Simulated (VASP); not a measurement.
# BaTiO3 (P4mm) in VASP: a series of runs

The runs below take BaTiO3 through relaxation of shape and atoms at fixed volume, with PBE.

Program: VASP 6.6.1. These are calculated values, not measurements. Logs are shortened: lines on timing, memory, paths and dates and some standing lists are left out, and cuts for length are marked.

**1. The cell of the first run**

Symmetry: P4mm, No. 99, tetragonal system. Conventional cell: a = 3.934 Å, b = 3.934 Å, c = 4.053 Å, α = 90.00°, β = 90.00°, γ = 90.00°. Within 3.6 Å of Ba (site symmetry 4mm) lie 12 O at 2.76 to 2.89 Å and 8 Ti at 3.40 to 3.48 Å. Within 2.4 Å of Ti (site symmetry 4mm) lie 6 O at 1.81 to 2.24 Å. Within 2.4 Å of O (site symmetry 4mm) lie 2 Ti at 1.81 to 2.24 Å. O (site symmetry 2mm) has 2 Ti at 1.97 Å within 2.6 Å.

**2. Relaxation of shape and atoms at fixed volume, PBE (12.54 Å³/atom)**

INCAR

```
ALGO = Normal ; EDIFF = 1E-7
EDIFFG = -0.01 ; ENCUT = 600
GGA = PE ; GGA_COMPAT = F
IBRION = 2 ; ISIF = 4
ISMEAR = 0 ; LASPH = T
LCHARG = F ; LREAL = F
LWAVE = F ; NELM = 120
NELMIN = 4 ; NSW = 50
PREC = Accurate ; SIGMA = 0.02
```

KPOINTS

```
k-points
0
Gamma
  8 8 6
```

POSCAR

```
BaTiO3
1.0
    3.9340313608      0.0000000000      0.0000000000
    0.0000000000      3.9340313608      0.0000000000
    0.0000000000      0.0000000000      4.0528350052
Ba Ti O
1 1 3
Direct
    0.0000000000      0.0000000000     -0.0039597549
    0.5000000000      0.5000000000      0.4791155870
    0.5000000000      0.5000000000      0.0316848658
    0.5000000000      0.0000000000      0.5180796512
    0.0000000000      0.5000000000      0.5180796512
```

Potentials or basis: VASP PAW PBE potentials, release 64 (Ba_sv, Ti_sv, O).

Command:

```bash
cat potpaw_PBE.64/Ba_sv/POTCAR potpaw_PBE.64/Ti_sv/POTCAR potpaw_PBE.64/O/POTCAR > POTCAR
mpirun -np 1 vasp_std > vasp.out
```

OUTCAR:

```text
EDIFF = 1E-7
   EDIFFG = -0.01
   ENCUT = 600
   GGA = PE
   IBRION = 2
   ISIF = 4
   ISMEAR = 0
   LASPH = T
   LREAL = F
   NELM = 120
   NELMIN = 4
   NSW = 50
   PREC = Accurate

 ion  position               nearest neighbor table
   1  0.000  0.000  0.996-   4 2.76   5 2.76   5 2.76   4 2.76   3 2.79   3 2.79   3 2.79   3 2.79
                             4 2.89   5 2.89   5 2.89   4 2.89   2 3.40   2 3.40   2 3.40   2 3.40
   2  0.500  0.500  0.479-   3 1.81   4 1.97   5 1.97   4 1.97   5 1.97   3 2.24   1 3.40   1 3.40
                             1 3.40   1 3.40   1 3.48   1 3.48   1 3.48   1 3.48
   3  0.500  0.500  0.032-   2 1.81   2 2.24   1 2.79   1 2.79   1 2.79   1 2.79
   4  0.500  0.000  0.518-   2 1.97   2 1.97   1 2.76   1 2.76   1 2.89   1 2.89
   5  0.000  0.500  0.518-   2 1.97   2 1.97   1 2.76   1 2.76   1 2.89   1 2.89

  LATTYP: Found a simple tetragonal cell.
 ALAT       =     3.9340313608
 C/A-ratio  =     1.0301989571

  Lattice vectors:

 A1 = (   3.9340313608,   0.0000000000,   0.0000000000)
 A2 = (   0.0000000000,   3.9340313608,   0.0000000000)
 A3 = (   0.0000000000,   0.0000000000,   4.0528350052)

Analysis of symmetry for initial positions (statically):
=====================================================================
 Subroutine PRICEL returns:
 Original cell was already a primitive cell.

 Routine SETGRP: Setting up the symmetry group for a
 simple tetragonal supercell.

 Subroutine GETGRP returns: Found  8 space group operations
 (whereof  8 operations were pure point group operations)
 out of a pool of 16 trial point group operations.

The static configuration has the point symmetry C_4v.

Analysis of symmetry for dynamics (positions and initial velocities):
=====================================================================
 Subroutine PRICEL returns:
 Original cell was already a primitive cell.

 Routine SETGRP: Setting up the symmetry group for a
 simple tetragonal supercell.

 Subroutine GETGRP returns: Found  8 space group operations
 (whereof  8 operations were pure point group operations)
 out of a pool of 16 trial point group operations.

The dynamic configuration has the point symmetry C_4v.

 Subroutine INISYM returns: Found  8 space group operations
 (whereof  8 operations are pure point group operations),
 and found     1 'primitive' translations

----------------------------------------------------------------------------------------

                                     Primitive cell

  volume of cell :      62.7241

  direct lattice vectors                    reciprocal lattice vectors
     3.934031361  0.000000000  0.000000000     0.254192178  0.000000000  0.000000000
     0.000000000  3.934031361  0.000000000     0.000000000  0.254192178  0.000000000
     0.000000000  0.000000000  4.052835005     0.000000000  0.000000000  0.246740861

  length of vectors
     3.934031361  3.934031361  4.052835005     0.254192178  0.254192178  0.246740861

  position of ions in fractional coordinates (direct lattice)
     0.000000000  0.000000000  0.996040245
     0.500000000  0.500000000  0.479115587
     0.500000000  0.500000000  0.031684866
     0.500000000  0.000000000  0.518079651
     0.000000000  0.500000000  0.518079651

  ion indices of the primitive-cell ions
   primitive index   ion index
                 1           1
                 2           2
                 3           3
                 4           4
                 5           5

----------------------------------------------------------------------------------------

 KPOINTS: k-points

Automatic generation of k-mesh.
 Grid dimensions read from file:
 generate k-points for:    8    8    6

 Generating k-lattice:

  Cartesian coordinates                     Fractional coordinates (reciprocal lattice)
     0.031774022  0.000000000  0.000000000     0.125000000  0.000000000  0.000000000
     0.000000000  0.031774022  0.000000000     0.000000000  0.125000000  0.000000000
     0.000000000  0.000000000  0.041123477     0.000000000  0.000000000  0.166666667

  Length of vectors
     0.031774022  0.031774022  0.041123477

  Shift w.r.t. Gamma in fractional coordinates (k-lattice)
     0.000000000  0.000000000  0.000000000

 Subroutine IBZKPT returns following result:
 ===========================================

 Found     60 irreducible k-points:

 Following reciprocal coordinates:
            Coordinates               Weight
  0.000000  0.000000  0.000000      1.000000
  0.125000  0.000000  0.000000      4.000000
  0.250000  0.000000  0.000000      4.000000
  0.375000  0.000000  0.000000      4.000000
  0.500000  0.000000  0.000000      2.000000
  0.125000  0.125000  0.000000      4.000000
[... 16 lines left out ...]
  0.375000  0.125000  0.166667     16.000000
  0.500000  0.125000  0.166667      8.000000
 [... further k-points ...]
   k-points           NKPTS =     60   k-points in BZ     NKDIM =     60   number of bands    NBANDS=     24
   number of dos      NEDOS =    301   number of ions     NIONS =      5
   total plane-waves  NPLWV =  32768
   dimension x,y,z NGX =    32 NGY =   32 NGZ =   32
   dimension x,y,z NGXF=    64 NGYF=   64 NGZF=   64
   ions per type =               1   1   3
   NGX,Y,Z   is equivalent  to a cutoff of  13.52, 13.52, 13.13 a.u.
   NGXF,Y,Z  is equivalent  to a cutoff of  27.05, 27.05, 26.25 a.u.
 SYSTEM =  unknown system
   PREC   = accura    normal or accurate (medium, high low for compatibility)
   ISTART =      0    job   : 0-new  1-cont  2-samecut
   ICHARG =      2    charge: 1-file 2-atom 10-const
   ISPIN  =      1    spin polarized calculation?
   LNONCOLLINEAR =      F non collinear calculations
   LSORBIT =      F    spin-orbit coupling
   LASPH  =      T    aspherical Exc in radial PAW
   ENCUT  =  600.0 eV  44.10 Ry    6.64 a.u.   7.86  7.86  8.09*2*pi/ulx,y,z
   NELM   =    120;   NELMIN=  4; NELMDL= -5     # of ELM steps
   EDIFF  = 0.1E-06   stopping-criterion for ELM
   LREAL  =      F    real-space projection
   EDIFFG = -.1E-01   stopping-criterion for IOM
   NSW    =     50    number of steps for IOM
   IBRION =      2    ionic relax: 0-MD 1-quasi-New 2-CG
   NFREE  =      1    steps in history (QN), initial steepest desc. (CG)
   ISIF   =      4    stress and relaxation
   ISYM   =      2    0-nonsym 1-usesym 2-fastsym
   POTIM  = 0.5000    time-step for ionic-motion
   TEBEG  =    0.0;   TEEND  =   0.0 temperature during run
   PSTRESS=    0.0 pullay stress
   NELECT =      40.0000    total number of electrons
   NUPDOWN=      -1.0000    fix difference up-down
   EMIN   =  10.00;   EMAX   =-10.00  energy-range for DOS
   EFERMI =   0.00;   METHOD = LEGACY
   ISMEAR =     0;   SIGMA  =   0.02  broadening in eV -4-tet -1-fermi 0-gaus
   EFERMI_NEDOS =   21; number of points for ismear=-14 and -15
   IALGO  =     38    algorithm
   IMIX   =      4    mixing-type and parameters
     AMIX     =   0.40;   BMIX     =  1.00
     AMIX_MAG =   1.60;   BMIX_MAG =  1.00
  volume/ion in A,a.u.               =      12.54        84.66
  Fermi-wavevector in a.u.,A,eV,Ry     =   1.409126  2.662863 27.016237  1.985637
  Thomas-Fermi vector in A             =   2.531214
   LORBIT       =      0    0 simple, 1 ext, 2 COOP (PROOUT), +10 PAW based schemes
   GGA     = PE    functional components
   LHFCALC =     F    Hartree Fock is set to
   AEXX    =    0.0000 exact exchange contribution
   IVDW    =     0    specifies the selected vdW correction
   LEPSILON=     F    determine dielectric tensor
   LRPA    =     F    only Hartree local field effects (RPA)
 conjugate gradient relaxation of ions
 non-spin polarized calculation
 Gauss-broadening in eV      SIGMA  =   0.02
  energy-cutoff  :      600.00
  volume of cell :       62.72
 maximum number of plane-waves:      2120
 NGX is ok and might be reduce to    32

--------------------------------------- Ionic step        1  -------------------------------------------

 number of electron      39.9999991 magnetization

 Free energy of the ion-electron system (eV)
  ---------------------------------------------------
  ext. energy  EPLUGINS =         0.00000000
  ---------------------------------------------------
  free energy    TOTEN  =       -39.91307221 eV

  energy without entropy =      -39.91307221  energy(sigma->0) =      -39.91307221

------------------------ aborting loop because EDIFF is reached ----------------------------------------

  FORCE on cell =-STRESS in cart. coord.  units (eV):
  Direction    XX          YY          ZZ          XY          YZ          ZX
  --------------------------------------------------------------------------------------
  -------------------------------------------------------------------------------------
  Total        4.1745977      4.1745977      4.1811996      0.0000000      0.0000000      0.0000000
  in kB      106.6327614    106.6327614    106.8013937      0.0000000      0.0000000      0.0000000
  external PRESSURE =     106.6889722 kB  Pullay stress =       0.0000000 kB
[... 258 lines left out ...]
  energy  without entropy=      -39.9273713432  energy(sigma->0) =      -39.92737134

--------------------------------------- Ionic step        8  -------------------------------------------

 number of electron      39.9999986 magnetization

 Free energy of the ion-electron system (eV)
  ---------------------------------------------------
  ext. energy  EPLUGINS =         0.00000000
  ---------------------------------------------------
  free energy    TOTEN  =       -39.92755089 eV

  energy without entropy =      -39.92755089  energy(sigma->0) =      -39.92755089

 E-fermi :   4.3034     XC(G=0): -11.3705

 val. band max:        4.0590031773   @ k =   0.5000   0.5000   0.5000
 cond. band min:       5.8801357123   @ k =   0.0000   0.0000   0.0000
 fundamental gap:      1.8211325349
 Fermi energy:         4.3033855188

 k-point     1 :       0.0000    0.0000    0.0000
  band No.  band energies     occupation
      1     -52.4415      2.00000
      2     -28.7057      2.00000
      3     -28.6673      2.00000
      4     -28.6673      2.00000
      5     -20.7736      2.00000
      6     -12.9373      2.00000
[... 637 lines left out ...]
     23       7.7729      0.00000
     24       9.0624      0.00000

 [... further k-points ...]

------------------------ aborting loop because EDIFF is reached ----------------------------------------

  FORCE on cell =-STRESS in cart. coord.  units (eV):
  Direction    XX          YY          ZZ          XY          YZ          ZX
  --------------------------------------------------------------------------------------
  -------------------------------------------------------------------------------------
  Total        3.4751346      3.4751346      3.4730641      0.0000000      0.0000000      0.0000000
  in kB       88.7662042     88.7662042     88.7133180      0.0000000      0.0000000      0.0000000
  external PRESSURE =      88.7485755 kB  Pullay stress =       0.0000000 kB
[... 20 lines left out ...]
  FREE ENERGIE OF THE ION-ELECTRON SYSTEM (eV)
  ---------------------------------------------------
  free  energy   TOTEN  =       -39.9275508872 eV

  energy  without entropy=      -39.9275508872  energy(sigma->0) =      -39.92755089

 reached required accuracy - stopping structural energy minimisation
```

Run time: 8.9 min. Hardware: 1 thread of Oxide Virtual Turin-like, shared host; peak memory 0.23 GiB.

Results:

- Free energy: -39.9276 eV
- Energy gained by relaxing: 2.9 meV/atom
- Ionic steps: 8
- Pressure after relaxing: 8.9 GPa
- Largest force after relaxing: 0.007 eV/Å
- Band gap on the k mesh: 1.82 eV (least direct gap 2.12 eV)

Forces on the atoms (eV/Å):
```
Ba   0.000  0.000  0.007
Ti   0.000  0.000 -0.006
O    0.000  0.000  0.000
O    0.000  0.000  0.000
O    0.000  0.000  0.000
```

Step by step:
```csv
step,energy change (eV),largest force (eV/Å),pressure (GPa),volume (Å³)
1,0.0000,0.4262,10.67,62.72
2,-0.0074,0.0999,9.76,62.72
3,-0.0074,0.1018,9.71,62.72
4,-0.0118,0.0784,9.39,62.72
5,-0.0135,0.0667,9.05,62.72
6,-0.0135,0.0642,9.07,62.72
7,-0.0143,0.0268,8.96,62.72
8,-0.0145,0.0071,8.87,62.72
```

Final structure:
```
Ba Ti O
1.0
     3.95858    0.00000    0.00000
     0.00000    3.95858    0.00000
     0.00000    0.00000    4.00273
Ba Ti O
1 1 3
Direct
  0.00000 0.00000 0.00235
  0.50000 0.50000 0.48928
  0.50000 0.50000 0.02162
  0.50000 0.00000 0.51487
  0.00000 0.50000 0.51487
```

Caveat: spin-orbit coupling is left out, which moves the levels of the heavy elements.

**3. Relaxation of shape and atoms at fixed volume, PBE (12.95 Å³/atom)**

This run uses another cell than the first one, of 12.95 Å³/atom.

INCAR

```
ALGO = Normal
EDIFF = 1E-7
EDIFFG = -0.01
ENCUT = 600
GGA = PE
GGA_COMPAT = False
IBRION = 2
ISIF = 4
ISMEAR = 0
LASPH = True
LCHARG = False
LREAL = False
LWAVE = False
NELM = 120
NELMIN = 4
NSW = 50
PREC = Accurate
SIGMA = 0.02
```

KPOINTS is that of step 2.

POSCAR

```
BaTiO3
1.0
    3.9455762889      0.0000000000      0.0000000000
    0.0000000000      3.9455762889      0.0000000000
    0.0000000000      0.0000000000      4.1577421236
Ba Ti O
1 1 3
Direct
    0.0000000000      0.0000000000     -0.0105540013
    0.5000000000      0.5000000000      0.4721235948
    0.5000000000      0.5000000000      0.0407711291
    0.5000000000      0.0000000000      0.5203296388
    0.0000000000      0.5000000000      0.5203296388
```

Potentials or basis: VASP PAW PBE potentials, release 64 (Ba_sv, Ti_sv, O).

Command:

```bash
cat potpaw_PBE.64/Ba_sv/POTCAR potpaw_PBE.64/Ti_sv/POTCAR potpaw_PBE.64/O/POTCAR > POTCAR
mpirun -np 1 vasp_std > vasp.out
```

It took 15 min on 1 thread of Oxide Virtual Turin-like, shared host; peak memory 0.24 GiB.

It converged, with:

* Free energy: -40.0130 eV
* Energy gained by relaxing: 3.9 meV/atom
* Ionic steps: 10
* Pressure after relaxing: 4.3 GPa
* Largest force after relaxing: 0.008 eV/Å
* Band gap on the k mesh: 1.79 eV (least direct gap 2.23 eV)

Forces on the atoms (eV/Å):
```
Ba   0.000  0.000  0.008
Ti   0.000  0.000 -0.004
O    0.000  0.000 -0.005
O    0.000  0.000  0.001
O    0.000  0.000  0.001
```

Stress tensor (GPa, compression positive):
```
4.22 0.00 0.00
0.00 4.22 0.00
0.00 0.00 4.36
```

The path:
```csv
step,energy change (eV),largest force (eV/Å),pressure (GPa),volume (Å³)
1,0.0000,0.4975,6.65,64.73
2,-0.0079,0.1345,5.41,64.73
3,-0.0081,0.1282,5.59,64.73
4,-0.0140,0.1050,5.15,64.73
5,-0.0181,0.0721,4.55,64.73
6,-0.0182,0.0793,4.49,64.73
7,-0.0192,0.0375,4.29,64.73
8,-0.0193,0.0339,4.20,64.73
9,-0.0194,0.0142,4.28,64.73
10,-0.0194,0.0081,4.26,64.73
```

Final structure:
```cif
data_structure
_symmetry_space_group_name_H-M 'P 1'
_symmetry_Int_Tables_number 1
_cell_length_a 3.9824
_cell_length_b 3.9824
_cell_length_c 4.0812
_cell_angle_alpha 90.000
_cell_angle_beta 90.000
_cell_angle_gamma 90.000
_cell_volume 64.73
loop_
_atom_site_label
_atom_site_type_symbol
_atom_site_fract_x
_atom_site_fract_y
_atom_site_fract_z
_atom_site_occupancy
Ba1 Ba 0.00000 0.00000 0.99819 1
Ti1 Ti 0.50000 0.50000 0.48133 1
O1 O 0.50000 0.50000 0.02962 1
O2 O 0.50000 0.00000 0.51693 1
O3 O 0.00000 0.50000 0.51693 1
```

Levels at points of the mesh, in eV from the valence-band top:
| k point | band 18 | band 19 | band 20 | band 21 | band 22 | band 23 |
| --- | --- | --- | --- | --- | --- | --- |
| (0.00, 0.00, 0.00) | -0.57 | -0.44 | -0.44 | 1.79 | 2.19 | 2.19 |
| (0.50, 0.00, 0.00) | -1.72 | -1.23 | -1.05 | 2.31 | 3.50 | 3.57 |
| (0.50, 0.50, 0.00) | -1.07 | -1.07 | -0.08 | 3.60 | 3.60 | 3.96 |
| (0.00, 0.00, 0.50) | -1.99 | -0.73 | -0.73 | 1.94 | 3.52 | 3.52 |
| (0.50, 0.00, 0.50) | -1.02 | -0.98 | -0.33 | 3.53 | 3.54 | 3.87 |
| (0.50, 0.50, 0.50) | -0.25 | -0.25 | 0.00 | 4.12 | 4.12 | 4.17 |

Caveat: spin-orbit coupling is left out, which moves the levels of the heavy elements. A k mesh can miss the band edges.

**4. Relaxation of shape and atoms at fixed volume, PBE (13.75 Å³/atom)**

This run uses another cell than the first one, of 13.75 Å³/atom.

INCAR

```
  ALGO = Normal
  EDIFF = 1E-7
  EDIFFG = -0.01
  ENCUT = 600
  GGA = PE
  GGA_COMPAT = False
  IBRION = 2
  ISIF = 4
  ISMEAR = 0
  LASPH = True
  LCHARG = False
  LREAL = False
  LWAVE = False
  NELM = 120
  NELMIN = 4
  NSW = 50
  PREC = Accurate
  SIGMA = 0.02
```

KPOINTS is that of step 3.

POSCAR: that of step 3 with these lines changed.

```diff
@@ -2,5 +2,5 @@
 1.0
-    3.9455762889      0.0000000000      0.0000000000
-    0.0000000000      3.9455762889      0.0000000000
-    0.0000000000      0.0000000000      4.1577421236
+    4.0253063819      0.0000000000      0.0000000000
+    0.0000000000      4.0253063819      0.0000000000
+    0.0000000000      0.0000000000      4.2417595502
 Ba Ti O
```

Command:

```bash
cat potpaw_PBE.64/Ba_sv/POTCAR potpaw_PBE.64/Ti_sv/POTCAR potpaw_PBE.64/O/POTCAR > POTCAR
mpirun -np 1 vasp_std > vasp.out
```

Wall time 14 min (1 thread of Oxide Virtual Turin-like, shared host); peak memory 0.26 GiB.

Results (log left out):

| Item | Value |
| --- | --- |
| Free energy | -40.0476 eV |
| Energy gained by relaxing | 1.5 meV/atom |
| Ionic steps | 10 |
| Pressure after relaxing | -1.5 GPa |
| Band gap on the k mesh | 1.76 eV (least direct gap 2.38 eV) |

The path:
```csv
step,energy change (eV),largest force (eV/Å),pressure (GPa),volume (Å³)
1,0.0000,0.2904,-3.02,68.73
2,-0.0031,0.0651,-2.35,68.73
3,-0.0031,0.0477,-2.39,68.73
4,-0.0051,0.0315,-2.16,68.73
5,-0.0063,0.0540,-1.77,68.73
6,-0.0068,0.0432,-1.71,68.73
7,-0.0070,0.0451,-1.65,68.73
8,-0.0072,0.0519,-1.50,68.73
9,-0.0072,0.0522,-1.50,68.73
10,-0.0073,0.0010,-1.50,68.73
```

Final structure:
```
Ba Ti O
1.0
     3.99691    0.00000    0.00000
     0.00000    3.99691    0.00000
     0.00000    0.00000    4.30225
Ba Ti O
1 1 3
Direct
  0.00000 0.00000 0.98519
  0.50000 0.50000 0.46762
  0.50000 0.50000 0.04801
  0.50000 0.00000 0.52109
  0.00000 0.50000 0.52109
```

Levels at points of the mesh, in eV from the valence-band top:
| k point | band 18 | band 19 | band 20 | band 21 | band 22 | band 23 |
| --- | --- | --- | --- | --- | --- | --- |
| (0.00, 0.00, 0.00) | -1.17 | -0.62 | -0.62 | 1.76 | 2.51 | 2.51 |
| (0.50, 0.00, 0.00) | -1.77 | -1.72 | -1.53 | 2.56 | 3.32 | 3.44 |
| (0.50, 0.50, 0.00) | -1.22 | -1.22 | -0.05 | 3.48 | 3.48 | 3.78 |
| (0.00, 0.00, 0.50) | -1.98 | -0.75 | -0.75 | 1.87 | 3.33 | 3.33 |
| (0.50, 0.00, 0.50) | -1.29 | -1.17 | -0.65 | 3.34 | 3.38 | 3.55 |
| (0.50, 0.50, 0.50) | -0.60 | -0.60 | 0.00 | 3.79 | 3.79 | 3.94 |

Caveat: spin-orbit coupling is left out, which moves the levels of the heavy elements. A k mesh can miss the band edges.

**5. Summary**

| cell | gap on the mesh (eV) | pressure (GPa) | largest force (eV/Å) |
| --- | --- | --- | --- |
| relaxed from a = 3.934, b = 3.934, c = 4.053 Å, 5 atoms, atomic positions A | 1.82 | 8.9 | 0.01 |
| relaxed from a = 3.946, b = 3.946, c = 4.158 Å, 5 atoms, atomic positions B | 1.79 | 4.3 | 0.01 |
| relaxed from a = 4.025, b = 4.025, c = 4.242 Å, 5 atoms, atomic positions B | 1.76 | -1.5 | - |

Alike in all rows: task relaxation of shape and atoms at fixed volume; level PBE; potentials or basis VASP PAW PBE potentials, release 64 (Ba_sv, Ti_sv, O); no spin polarisation; k mesh 8 × 8 × 6; cutoff (eV) 600; smearing gaussian 0.02 eV.

Caveats: spin-orbit coupling is left out, which moves the levels of the heavy elements.

Total energies depend on the potentials used, so only differences within one code and one set of settings carry meaning.
